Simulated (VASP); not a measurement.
LiTaO3: single point with PBEsol

LiTaO3:

```
Li Ta O
1.0
     2.56985    1.48370    4.59042
    -2.56985    1.48370    4.59042
     0.00000   -2.96740    4.59042
Li Ta O
2 2 6
Cartesian
  0.0000 0.0000 9.8074
  0.0000 0.0000 2.9218
  0.0000 0.0000 13.7067
  0.0000 0.0000 6.8210
  -0.6359 1.4367 8.1568
  1.5622 -0.1676 8.1568
  -0.9262 -1.2691 8.1568
  -1.6436 0.2146 5.8616
  0.6359 -1.5307 5.8616
  1.0077 1.3161 5.8616
```

- Program: VASP 6.6.1
- Task: single point
- Functional: PBEsol
- Potentials or basis: VASP PAW PBE potentials, release 64 (Li_sv, Ta_pv, O)
- Cutoff: 750 eV
- k mesh: 6 × 6 × 6
- Occupations: gaussian, width 0.05 eV
- Spin: no spin polarisation
- Dipole correction: no
- Further INCAR settings: ALGO = Normal; EDIFF = 1e-06; NBANDS = 43

```
Pressure               : 0.7 GPa
Largest force          : 0.101 eV/Å
Band gap on the k mesh : 3.76 eV (least direct gap 3.78 eV)
```

Forces on the atoms (eV/Å):
```
Li   0.000  0.000  0.000
Li   0.000  0.000  0.000
Ta   0.000  0.000  0.101
Ta   0.000  0.000  0.101
O   -0.043 -0.054 -0.034
O   -0.026  0.064 -0.034
O    0.068 -0.010 -0.034
O   -0.068 -0.010 -0.034
O    0.043 -0.054 -0.034
O    0.026  0.064 -0.034
```

Stress tensor (GPa, compression positive):
```
0.70 0.00 0.00
0.00 0.70 0.00
0.00 0.00 0.59
```

Levels at points of the mesh, in eV from the valence-band top:
| k point | band 28 | band 29 | band 30 | band 31 | band 32 | band 33 | band 34 | band 35 | band 36 | band 37 |
| --- | --- | --- | --- | --- | --- | --- | --- | --- | --- | --- |
| (0.00, 0.00, 0.00) | -0.48 | -0.48 | -0.35 | -0.02 | -0.02 | 3.76 | 3.76 | 4.10 | 5.85 | 5.85 |
| (0.50, 0.00, 0.00) | -0.40 | -0.34 | -0.34 | -0.25 | -0.25 | 4.60 | 4.60 | 5.27 | 5.27 | 5.49 |
| (0.50, 0.50, 0.00) | -1.03 | -0.89 | -0.56 | -0.43 | -0.27 | 3.82 | 4.48 | 5.08 | 5.20 | 5.95 |
| (0.50, 0.50, 0.50) | -0.72 | -0.30 | -0.30 | -0.30 | -0.30 | 5.18 | 5.18 | 5.48 | 5.48 | 5.48 |

Run time: 7.2 min on 1 thread of Oxide Virtual Turin-like Processor, on a shared host, peak memory 0.43 GiB.

Caveat: the PAW data sets were made with another functional, which shifts forces and pressure a little; spin-orbit coupling is left out, which moves the levels of the heavy elements. A hybrid or GW would open this gap; PBEsol tends to underestimate it.
